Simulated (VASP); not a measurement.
# CoO (P3m1) in VASP: further runs

CoO is run at these levels: r2SCAN; tasks: single point.

All numbers are computed with VASP 6.6.1; they aren't measurements. Logs are shortened: lines on timing, memory, paths and dates and some standing lists are left out, and cuts for length are marked.

### Step 1. The cell of the first run

The typed cell holds 4 atoms: a = 3.198 Å, b = 3.198 Å, c = 5.229 Å, α = 90.00°, β = 90.00°, γ = 120.00°.

### Step 2. Single point, r2SCAN, collinear spin, ferromagnetic start

POSCAR reads:

```
CoO
1.0
    3.1976500000      0.0000000000      0.0000000000
   -1.5988250000      2.7692461324      0.0000000000
    0.0000000000      0.0000000000      5.2287100000
Co O
2 2
Direct
    0.0000000000      0.0000000000      0.0034700000
    0.3333333333      0.6666666667      0.5033600000
    0.0000000000      0.0000000000      0.3716100000
    0.3333333333      0.6666666667      0.8715600000
```

INCAR.step1 reads:

```
PREC     = Accurate       # precision mode
ENCUT    = 660            # plane-wave cutoff, eV
ISMEAR   = 1              # smearing method
SIGMA    = 0.1            # smearing width, eV
LREAL    = F              # projectors in reciprocal space
LASPH    = T              # aspherical terms in the spheres
NELM     = 200            # most SCF steps
ISPIN    = 2              # spin polarisation
MAGMOM   = 2.52 0.78 0.12 0.16 # initial moments
NUPDOWN  = 3.6            # fixed moment
LMAXMIX  = 4              # l up to which the mixer works
NBANDS   = 27             # bands
GGA      = PE             # functional
ALGO     = Normal         # electronic algorithm
EDIFF    = 1E-5           # SCF threshold, eV
LWAVE    = T              # write WAVECAR
LCHARG   = F              # write CHGCAR
GGA_COMPAT= F
```

INCAR.step2 reads:

```
PREC     = Accurate       # precision mode
ENCUT    = 660            # plane-wave cutoff, eV
EDIFF    = 1E-6           # SCF threshold, eV
ISMEAR   = 1              # smearing method
SIGMA    = 0.1            # smearing width, eV
LREAL    = F              # projectors in reciprocal space
LASPH    = T              # aspherical terms in the spheres
NELM     = 200            # most SCF steps
ALGO     = Normal         # electronic algorithm
ISIF     = 2              # what is computed and relaxed
LWAVE    = F              # write WAVECAR
LCHARG   = T              # write CHGCAR
ISPIN    = 2              # spin polarisation
MAGMOM   = 2.52 0.78 0.12 0.16 # initial moments
LORBIT   = 11             # projections on sites
NUPDOWN  = 3.6            # fixed moment
LMAXMIX  = 4              # l up to which the mixer works
METAGGA  = R2SCAN         # meta-GGA
LMIXTAU  = T            
LELF     = T              # ELF
LVHAR    = T            
NBANDS   = 27             # bands
ISTART   = 1            
GGA_COMPAT= F
```

KPOINTS reads:

```
Automatic mesh
0
Gamma
  8 8 4
```

Potentials or basis: VASP PAW PBE potentials, release 64 (Co, O).

Run with:

```sh
cat potpaw_PBE.64/Co/POTCAR potpaw_PBE.64/O/POTCAR > POTCAR
cp INCAR.step1 INCAR
mpirun -np 1 vasp_std > vasp.out
cp INCAR.step2 INCAR
mpirun -np 1 vasp_std > vasp.out
```

OUTCAR:

```text
PREC = Accurate
   ENCUT = 660
   EDIFF = 1E-6
   ISMEAR = 1
   LREAL = F
   LASPH = T
   NELM = 200
   ISIF = 2
   ISPIN = 2
   LORBIT = 11
   NUPDOWN = 3.6
   METAGGA = R2SCAN
   ISTART = 1

 ion  position               nearest neighbor table
   1  0.000  0.000  0.003-   3 1.92   4 1.97   4 1.97   4 1.97
   2  0.333  0.667  0.503-   4 1.93   3 1.97   3 1.97   3 1.97
   3  0.000  0.000  0.372-   1 1.92   2 1.97   2 1.97   2 1.97
   4  0.333  0.667  0.872-   2 1.93   1 1.97   1 1.97   1 1.97

  LATTYP: Found a hexagonal cell.
 ALAT       =     3.1976500000
 C/A-ratio  =     1.6351727050

  Lattice vectors:

 A1 = (   3.1976500000,   0.0000000000,   0.0000000000)
 A2 = (  -1.5988250000,   2.7692461324,   0.0000000000)
 A3 = (   0.0000000000,   0.0000000000,   5.2287100000)

Analysis of symmetry for initial positions (statically):
=====================================================================
 Subroutine PRICEL returns:
 Original cell was already a primitive cell.

 Routine SETGRP: Setting up the symmetry group for a
 hexagonal supercell.

 Subroutine GETGRP returns: Found  6 space group operations
 (whereof  6 operations were pure point group operations)
 out of a pool of 24 trial point group operations.

The static configuration has the point symmetry C_3v.

Analysis of symmetry for dynamics (positions and initial velocities):
=====================================================================
 Subroutine PRICEL returns:
 Original cell was already a primitive cell.

 Routine SETGRP: Setting up the symmetry group for a
 hexagonal supercell.

 Subroutine GETGRP returns: Found  6 space group operations
 (whereof  6 operations were pure point group operations)
 out of a pool of 24 trial point group operations.

The dynamic configuration has the point symmetry C_3v.

Analysis of structural, dynamic, and magnetic symmetry:
=====================================================================
 Subroutine PRICEL returns:
 Original cell was already a primitive cell.

 Routine SETGRP: Setting up the symmetry group for a
 hexagonal supercell.

 Subroutine GETGRP returns: Found  6 space group operations
 (whereof  6 operations were pure point group operations)
 out of a pool of 24 trial point group operations.

The overall configuration has the point symmetry C_3v.

 Subroutine INISYM returns: Found  6 space group operations
 (whereof  6 operations are pure point group operations),
 and found     1 'primitive' translations

----------------------------------------------------------------------------------------

                                     Primitive cell

  volume of cell :      46.3006

  direct lattice vectors                    reciprocal lattice vectors
     3.197650000  0.000000000  0.000000000     0.312729661  0.180554554  0.000000000
    -1.598825000  2.769246132  0.000000000     0.000000000  0.361109108  0.000000000
     0.000000000  0.000000000  5.228710000     0.000000000  0.000000000  0.191251762

  length of vectors
     3.197650000  3.197650000  5.228710000     0.361109108  0.361109108  0.191251762

  position of ions in fractional coordinates (direct lattice)
     0.000000000  0.000000000  0.003470000
     0.333333333  0.666666667  0.503360000
     0.000000000  0.000000000  0.371610000
     0.333333333  0.666666667  0.871560000

  ion indices of the primitive-cell ions
   primitive index   ion index
                 1           1
                 2           2
                 3           3
                 4           4

----------------------------------------------------------------------------------------

 KPOINTS: Automatic mesh

Automatic generation of k-mesh.
 Grid dimensions read from file:
 generate k-points for:    8    8    4

 Generating k-lattice:

  Cartesian coordinates                     Fractional coordinates (reciprocal lattice)
     0.039091208  0.022569319  0.000000000     0.125000000  0.000000000  0.000000000
     0.000000000  0.045138638  0.000000000     0.000000000  0.125000000  0.000000000
     0.000000000  0.000000000  0.047812940     0.000000000  0.000000000  0.250000000

  Length of vectors
     0.045138638  0.045138638  0.047812940

  Shift w.r.t. Gamma in fractional coordinates (k-lattice)
     0.000000000  0.000000000  0.000000000

 Subroutine IBZKPT returns following result:
 ===========================================

 Found     35 irreducible k-points:

 Following reciprocal coordinates:
            Coordinates               Weight
  0.000000  0.000000  0.000000      1.000000
  0.125000 -0.000000  0.000000      6.000000
  0.250000 -0.000000  0.000000      6.000000
  0.375000 -0.000000  0.000000      6.000000
  0.500000 -0.000000  0.000000      3.000000
  0.125000  0.125000  0.000000      6.000000
[... 16 lines left out ...]
 -0.125000  0.500000  0.250000     12.000000
  0.250000  0.250000  0.250000     12.000000
 [... further k-points ...]
[... 31 lines left out ...]
   EMIN   =  10.00;   EMAX   =-10.00  energy-range for DOS
   EFERMI =   0.00;   METHOD = LEGACY
   ISMEAR =     1;   SIGMA  =   0.10  broadening in eV -4-tet -1-fermi 0-gaus
   EFERMI_NEDOS =   21; number of points for ismear=-14 and -15
   IALGO  =     38    algorithm
   IMIX   =      4    mixing-type and parameters
     AMIX     =   0.40;   BMIX     =  1.00
     AMIX_MAG =   1.60;   BMIX_MAG =  1.00
  volume/ion in A,a.u.               =      11.58        78.11
  Fermi-wavevector in a.u.,A,eV,Ry     =   1.416618  2.677021 27.304279  2.006808
  Thomas-Fermi vector in A             =   2.537934
   LORBIT       =     11    0 simple, 1 ext, 2 COOP (PROOUT), +10 PAW based schemes
   METAGGA = R2SCAN    functional components
   LHFCALC =     F    Hartree Fock is set to
   AEXX    =    0.0000 exact exchange contribution
   IVDW    =     0    specifies the selected vdW correction
   LEPSILON=     F    determine dielectric tensor
   LRPA    =     F    only Hartree local field effects (RPA)
 spin polarized calculation
 Methfessel and Paxton  Order N= 1 SIGMA  =   0.10
  energy-cutoff  :      660.00
  volume of cell :       46.30
 maximum number of plane-waves:      1800
 NGX is ok and might be reduce to    28

 number of electron      29.9999999 magnetization       3.5999999

 Free energy of the ion-electron system (eV)
  ---------------------------------------------------
  ext. energy  EPLUGINS =         0.00000000
  ---------------------------------------------------
  free energy    TOTEN  =       -41.46318009 eV

  energy without entropy =      -41.46461113  energy(sigma->0) =      -41.46365710

 E-fermi :   6.4466     XC(G=0): -11.8192

 val. band max:        6.4060980737   @ k =   0.1250   0.1250   0.0000
 cond. band min:       5.3216113487   @ k =   0.0000   0.0000   0.2500
 fundamental gap:     -1.0844867250
 Fermi energy:         5.2991410011

 spin component 1

 k-point     1 :       0.0000    0.0000    0.0000
  band No.  band energies     occupation
      1     -15.3776      1.00000
      2     -14.7908      1.00000
      3      -1.4356      1.00000
      4      -0.7607      1.00000
      5      -0.3868      1.00000
      6      -0.3868      1.00000
[... 19 lines left out ...]
     26      21.3987      0.00000
     27      22.6722      0.00000
[... 667 lines left out ...]
      5      -0.4114      1.00000
      6      -0.3952      1.00000
[... 19 lines left out ...]
     26      21.8782      0.00000
     27      22.7829      0.00000

 [... further k-points ...]

 spin component 2

 k-point     1 :       0.0000    0.0000    0.0000
  band No.  band energies     occupation
      1     -15.2419      1.00000
      2     -14.6301      1.00000
      3      -1.1719      1.00000
      4       0.3993      1.00000
      5       0.3993      1.00000
      6       0.5050      1.00000
[... 19 lines left out ...]
     26      21.7419      0.00000
     27      23.5424      0.00000
[... 667 lines left out ...]
      5      -0.0212      1.00000
      6       0.0632      1.00000
[... 19 lines left out ...]
     26      22.3838      0.00000
     27      23.2993      0.00000

 [... further k-points ...]

------------------------ aborting loop because EDIFF is reached ----------------------------------------

  FORCE on cell =-STRESS in cart. coord.  units (eV):
  Direction    XX          YY          ZZ          XY          YZ          ZX
  --------------------------------------------------------------------------------------
  -------------------------------------------------------------------------------------
  Total       -4.3900757     -4.3900757     -1.2650993      0.0000000      0.0000000      0.0000000
  in kB     -151.9132139   -151.9132139    -43.7772191      0.0000000      0.0000000      0.0000000
  external PRESSURE =    -115.8678823 kB  Pullay stress =       0.0000000 kB

 VOLUME and BASIS-vectors are now :
 -----------------------------------------------------------------------------
  energy-cutoff  :      660.00
  volume of cell :       46.30
      direct lattice vectors                 reciprocal lattice vectors
     3.197650000  0.000000000  0.000000000     0.312729661  0.180554554  0.000000000
    -1.598825000  2.769246132  0.000000000     0.000000000  0.361109108  0.000000000
     0.000000000  0.000000000  5.228710000     0.000000000  0.000000000  0.191251762

 POSITION                                       TOTAL-FORCE (eV/Angst)
 -----------------------------------------------------------------------------------
      0.00000      0.00000      0.01814         0.000000      0.000000     -0.537956
     -0.00000      1.84616      2.63192         0.000000      0.000000     -0.528963
      0.00000      0.00000      1.94304        -0.000000      0.000000      0.532854
     -0.00000      1.84616      4.55713        -0.000000     -0.000000      0.534064
 -----------------------------------------------------------------------------------
    total drift:                               -0.000000     -0.000001     -0.011461

  FREE ENERGIE OF THE ION-ELECTRON SYSTEM (eV)
  ---------------------------------------------------
  free  energy   TOTEN  =       -41.4631800881 eV

  energy  without entropy=      -41.4646111272  energy(sigma->0) =      -41.46365710

 total charge

# of ion       s       p       d       tot
------------------------------------------
    1        0.343   0.439   7.222   8.005
    2        0.343   0.439   7.222   8.005
    3        1.556   3.439   0.000   4.996
    4        1.556   3.439   0.000   4.996
--------------------------------------------------
tot          3.799   7.757  14.444  26.001

 magnetization (x)

# of ion       s       p       d       tot
------------------------------------------
    1        0.017   0.030   1.681   1.727
    2        0.017   0.030   1.680   1.727
    3        0.014   0.044   0.000   0.058
    4        0.014   0.044   0.000   0.058
--------------------------------------------------
tot          0.061   0.148   3.361   3.570
```

Run time: 23 min. Hardware: 1 thread of Intel Xeon 8259CL, shared host; peak memory 0.29 GiB.

Results:

- Free energy: -41.4632 eV
- Pressure: -11.6 GPa
- Largest force: 0.538 eV/Å
- Net moment: 3.60 μB per cell
- Site moments: Co +1.73; O +0.06 μB
- Valence electrons inside the program's atomic spheres: Co 8.01; O 5.00

Forces in eV/Å, atoms in the order of the input:
```
Co   0.000  0.000 -0.538
Co   0.000  0.000 -0.529
O    0.000  0.000  0.533
O    0.000  0.000  0.534
```

Stress tensor (GPa, compression positive):
```
-15.19   0.00   0.00
  0.00 -15.19   0.00
  0.00   0.00  -4.38
```

Caveat: the stress differs along the axes, from -15 to -4 GPa; the PAW data sets were made with another functional, which shifts forces and pressure a little; the total moment is fixed, so each spin has its own Fermi level and the state may be an excited one.

### Step 3. Single point, r2SCAN, collinear spin

POSCAR is that of step 2.

INCAR.step1 reads:

```
PREC     = Accurate       # precision mode
ENCUT    = 660            # plane-wave cutoff, eV
ISMEAR   = 1              # smearing method
SIGMA    = 0.1            # smearing width, eV
LREAL    = False          # projectors in reciprocal space
LASPH    = True           # aspherical terms in the spheres
NELM     = 200            # most SCF steps
ISPIN    = 2              # spin polarisation
MAGMOM   = 2.46 2.01 0.13 0.21 # initial moments
NUPDOWN  = 4.8            # fixed moment
LMAXMIX  = 4              # l up to which the mixer works
NBANDS   = 27             # bands
GGA      = PE             # functional
ALGO     = Normal         # electronic algorithm
EDIFF    = 1E-5           # SCF threshold, eV
LWAVE    = True           # write WAVECAR
LCHARG   = False          # write CHGCAR
GGA_COMPAT= False
```

INCAR.step2 reads:

```
PREC     = Accurate       # precision mode
ENCUT    = 660            # plane-wave cutoff, eV
EDIFF    = 1E-6           # SCF threshold, eV
ISMEAR   = 1              # smearing method
SIGMA    = 0.1            # smearing width, eV
LREAL    = False          # projectors in reciprocal space
LASPH    = True           # aspherical terms in the spheres
NELM     = 200            # most SCF steps
ALGO     = Normal         # electronic algorithm
ISIF     = 2              # what is computed and relaxed
LWAVE    = False          # write WAVECAR
LCHARG   = False          # write CHGCAR
ISPIN    = 2              # spin polarisation
MAGMOM   = 2.46 2.01 0.13 0.21 # initial moments
LORBIT   = 11             # projections on sites
NUPDOWN  = 4.8            # fixed moment
LMAXMIX  = 4              # l up to which the mixer works
METAGGA  = R2SCAN         # meta-GGA
LMIXTAU  = True         
NBANDS   = 27             # bands
ISTART   = 1            
GGA_COMPAT= False
```

KPOINTS reads:

```
regular mesh
0
Gamma
  8 8 4
```

Potentials or basis: VASP PAW PBE potentials, release 64 (Co, O).

Run with:

```sh
cat potpaw_PBE.64/Co/POTCAR potpaw_PBE.64/O/POTCAR > POTCAR
cp INCAR.step1 INCAR
mpirun -np 1 vasp_std > vasp.out
cp INCAR.step2 INCAR
mpirun -np 1 vasp_std > vasp.out
```

It took 17 min on 1 thread of Intel Xeon 8259CL, shared host; peak memory 0.29 GiB.

Results (log left out):

```
Free energy                                           : -42.1029 eV
Pressure                                              : -5.9 GPa
Largest force                                         : 0.534 eV/Å
Net moment                                            : 4.80 μB per cell
Site moments                                          : Co +2.21; O +0.14 μB
Valence electrons inside the program's atomic spheres : Co 7.99; O 5.02
```

Forces on the atoms (eV/Å):
```
Co   0.000  0.000 -0.534
Co   0.000  0.000 -0.523
O    0.000  0.000  0.528
O    0.000  0.000  0.529
```

Stress tensor (GPa, compression positive):
```
-8.44  0.00  0.00
 0.00 -8.44  0.00
 0.00  0.00 -0.87
```

Caveat: the stress differs along the axes, from -8 to -1 GPa; the PAW data sets were made with another functional, which shifts forces and pressure a little; the total moment is fixed, so each spin has its own Fermi level and the state may be an excited one.

### Step 4. Single point, r2SCAN, collinear spin, ferromagnetic start

POSCAR is that of step 3.

INCAR.step1 reads:

```
PREC     = Accurate       # precision mode
ENCUT    = 660            # plane-wave cutoff, eV
ISMEAR   = 1              # smearing method
SIGMA    = 0.0709         # smearing width, eV
LREAL    = F              # projectors in reciprocal space
LASPH    = T              # aspherical terms in the spheres
NELM     = 200            # most SCF steps
ISPIN    = 2              # spin polarisation
MAGMOM   = 2.67 2.67 0.3 0.3 # initial moments
NUPDOWN  = 6.0            # fixed moment
LMAXMIX  = 4              # l up to which the mixer works
NBANDS   = 27             # bands
GGA      = PE             # functional
ALGO     = Normal         # electronic algorithm
EDIFF    = 1E-5           # SCF threshold, eV
LWAVE    = T              # write WAVECAR
LCHARG   = F              # write CHGCAR
GGA_COMPAT= F
```

INCAR.step2 reads:

```
PREC     = Accurate       # precision mode
ENCUT    = 660            # plane-wave cutoff, eV
EDIFF    = 1E-6           # SCF threshold, eV
ISMEAR   = 1              # smearing method
SIGMA    = 0.0709         # smearing width, eV
LREAL    = F              # projectors in reciprocal space
LASPH    = T              # aspherical terms in the spheres
NELM     = 200            # most SCF steps
ALGO     = Normal         # electronic algorithm
ISIF     = 2              # what is computed and relaxed
LWAVE    = F              # write WAVECAR
LCHARG   = F              # write CHGCAR
ISPIN    = 2              # spin polarisation
MAGMOM   = 2.67 2.67 0.3 0.3 # initial moments
LORBIT   = 11             # projections on sites
NUPDOWN  = 6.0            # fixed moment
LMAXMIX  = 4              # l up to which the mixer works
METAGGA  = R2SCAN         # meta-GGA
LMIXTAU  = T            
NBANDS   = 27             # bands
ISTART   = 1            
GGA_COMPAT= F
```

KPOINTS is that of step 3.

Run with:

```sh
cat potpaw_PBE.64/Co/POTCAR potpaw_PBE.64/O/POTCAR > POTCAR
cp INCAR.step1 INCAR
mpirun -np 1 vasp_std > vasp.out
cp INCAR.step2 INCAR
mpirun -np 1 vasp_std > vasp.out
```

Wall time 13 min (1 thread of Intel Xeon 8259CL, shared host); peak memory 0.29 GiB.

Results (log left out):

```yaml
Free_energy: -42.7867 eV
Pressure: 1.8 GPa
Largest_force: 0.454 eV/Å
Net_moment: 6.00 μB per cell
Site_moments: Co +2.63; O +0.27 μB
Valence_electrons_inside_the_program's_atomic_spheres: Co 7.96; O 5.05
```

Forces in eV/Å, atoms in the order of the input:
```
Co   0.000  0.000 -0.454
Co   0.000  0.000 -0.442
O    0.000  0.000  0.447
O    0.000  0.000  0.449
```

Stress tensor (GPa, compression positive):
```
0.90 0.00 0.00
0.00 0.90 0.00
0.00 0.00 3.51
```

Caveat: the PAW data sets were made with another functional, which shifts forces and pressure a little; the total moment is fixed, so each spin has its own Fermi level and the state may be an excited one.

### Step 5. Summary

| spin | fixed moment (μB) | smearing | pressure (GPa) | moment (μB) | largest force (eV/Å) |
| --- | --- | --- | --- | --- | --- |
| collinear, ferromagnetic start | 3.6 | methfessel-paxton 0.1 eV | -11.6 | 3.60 | 0.54 |
| collinear | 4.8 | methfessel-paxton 0.1 eV | -5.9 | 4.80 | 0.53 |
| collinear, ferromagnetic start | 6.0 | methfessel-paxton 0.0709 eV | 1.8 | 6.00 | 0.45 |

Alike in all rows: task single point; level r2SCAN; potentials or basis VASP PAW PBE potentials, release 64 (Co, O); cell as given; k mesh 8 × 8 × 4; cutoff (eV) 660.

Caveats: the PAW data sets were made with another functional, which shifts forces and pressure a little; the total moment is fixed, so each spin has its own Fermi level and the state may be an excited one; the stress differs along the axes, from -15 to -4 GPa (at least some runs); the stress differs along the axes, from -8 to -1 GPa (at least some runs).

Total energies depend on the potentials used, so only differences within one code and one set of settings carry meaning.
